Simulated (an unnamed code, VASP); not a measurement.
**RbIr3 in VASP and in the unnamed code**

INCAR

```
PREC = Accurate ; ENCUT = 600
EDIFF = 1E-6 ; ISMEAR = 0
SIGMA = 0.1 ; LREAL = F
LASPH = T ; NELM = 100
ALGO = Normal ; ISIF = 3
LWAVE = F ; LCHARG = F
GGA = PE ; IBRION = 2
NSW = 90 ; EDIFFG = -0.04
```

KPOINTS

```
regular mesh
0
Gamma
  3 3 4
```

POSCAR

```
RbIr3
1.0
    6.1904415372      0.0000000000      0.0000000000
   -3.0952207686      5.3610796318      0.0000000000
    0.0000000000      0.0000000000      4.9687844711
Rb Ir
2 6
Direct
    0.3333333333      0.6666666667      0.2500000000
    0.6666666667      0.3333333333      0.7500000000
    0.8330000000      0.6660000000      0.2500000000
    0.1670000000      0.8330000000      0.7500000000
    0.3340000000      0.1670000000      0.2500000000
    0.1670000000      0.3340000000      0.7500000000
    0.8330000000      0.1670000000      0.2500000000
    0.6660000000      0.8330000000      0.7500000000
```

Input for the unnamed code:

```yaml
crystal:
  lattice:
    - [6.1904415372, 0.0, 0.0]
    - [-3.0952207686, 5.3610796318, 0.0]
    - [0.0, 0.0, 4.9687844711]
  atoms:
    - { symbol: Rb, position: [0.3333333333, 0.6666666667, 0.25] }
    - { symbol: Rb, position: [0.6666666667, 0.3333333333, 0.75] }
    - { symbol: Ir, position: [0.833, 0.666, 0.25] }
    - { symbol: Ir, position: [0.167, 0.833, 0.75] }
    - { symbol: Ir, position: [0.334, 0.167, 0.25] }
    - { symbol: Ir, position: [0.167, 0.334, 0.75] }
    - { symbol: Ir, position: [0.833, 0.167, 0.25] }
    - { symbol: Ir, position: [0.666, 0.833, 0.75] }
basis:
  ecutwfc: 420
kpoints:
  mp_grid: { grid: [3, 3, 4] }
hamiltonian:
  xc: pbe
scf:
  occupations: { method: gaussian, width: 0.1 }
  lower_state_search: "off"
output:
  forces: true
  stress: true
  eigenvalues: true
relax:
  adjacent_minimum: "off"
  f_tol: 0.04
  max_steps: 70
  cell: { stress_tol: 0.4 }
```

Alike in both runs: task relaxation of cell and atoms; functional PBE; k mesh 3 × 3 × 4; occupations gaussian, width 0.1 eV; no spin polarisation.

```csv
,VASP,unnamed code
version,VASP 6.6.1,unnamed code
potentials or method,"VASP PAW PBE potentials, release 64 (Rb_sv, Ir), cutoff 600 eV","scalar-relativistic, plane waves, PAW"
valence electrons in the cell,72,120
```

VASP gave:

```
gap on the k mesh at the Fermi level, each at its own relaxed structure (eV) : none
relaxed volume (Å³/atom)                                                     : 29.52
relaxed cell length with the largest relative difference (Å)                 : 7.830
```

Problem. Estimate the unnamed code's values.

Solution. gap on the k mesh at the Fermi level, each at its own relaxed structure (eV): none; relaxed volume (Å³/atom): 29.36; relaxed cell length with the largest relative difference (Å): 7.809.

A gap of «none» marks a metal or a gap that the smearing closes. VASP's potentials hold 72 valence electrons a cell and the unnamed code's 120, so a difference there can come from the potentials and not from the codes.

The k mesh is coarse, so the values compare programs but aren't converged. Spin-orbit coupling is off throughout. Noted on VASP's run: the volume moved by over 15 %.

Time and hardware:

- unnamed code: 127 s of wall time on 1 thread of an Arm Neoverse V1, started by `dft run input.yaml --threads 1 --pin off --max-ram 2560MiB --backend cpu --events-out ev --progress --plain --runs-dir out`.

Each time is that of a single run on a host shared with other jobs, which can slow it. The unnamed code's time covers its whole relaxation, of 16 steps. The unnamed code was a development build.
